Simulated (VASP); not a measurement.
CsBr: G0W0 quasiparticle levels with r2SCAN

CsBr:

```
Cs Br
1.0
     0.00000    4.09177    4.09177
     4.09177    0.00000    4.09177
     4.09177    4.09177    0.00000
Cs Br
1 1
Direct
  0.00000 0.00000 0.00000
  0.25000 0.25000 0.25000
```

| Property | Result |
| --- | --- |
| Program | VASP 6.6.1 |
| Task | G0W0 quasiparticle levels |
| Functional | r2SCAN |
| Potentials or basis | VASP PAW PBE potentials, release 64 (Cs_sv_GW, Br_GW) |
| Cutoff | 500 eV |
| k mesh | 2 × 2 × 2 |
| Occupations | gaussian, width 0.01 eV |
| Spin | no spin polarisation |
| Dipole correction | no |
| GW scheme | G0W0 |
| GW iterations | 1 |
| Cutoff of the response function | 60 |
| Frequency points | 96 |
| Empty bands | 358 |
| Further INCAR settings | ALGO = EVGW0; EDIFF = 1e-08; NBANDS = 366 |

- Quasiparticle gap: 6.71 eV
- Least direct quasiparticle gap: 6.92 eV
- Band gap of the starting levels on the mesh: 4.56 eV
- Least direct gap of the starting levels on the mesh: 4.74 eV

Wall time 8.1 min on 1 thread of Intel(R) Xeon(R) Platinum 8375C CPU @ 2.90GHz (Ice Lake), with other jobs on the host, peak memory 1.6 GiB.

Caveat: the k points lie up to 0.66 Å⁻¹ apart; bands, screening cutoff and mesh are small and nothing is extrapolated, so the quasiparticle values aren't converged; the structure was generated, so it needn't be the stable form of CsBr; spin-orbit coupling is left out, which moves the levels of the heavy elements.
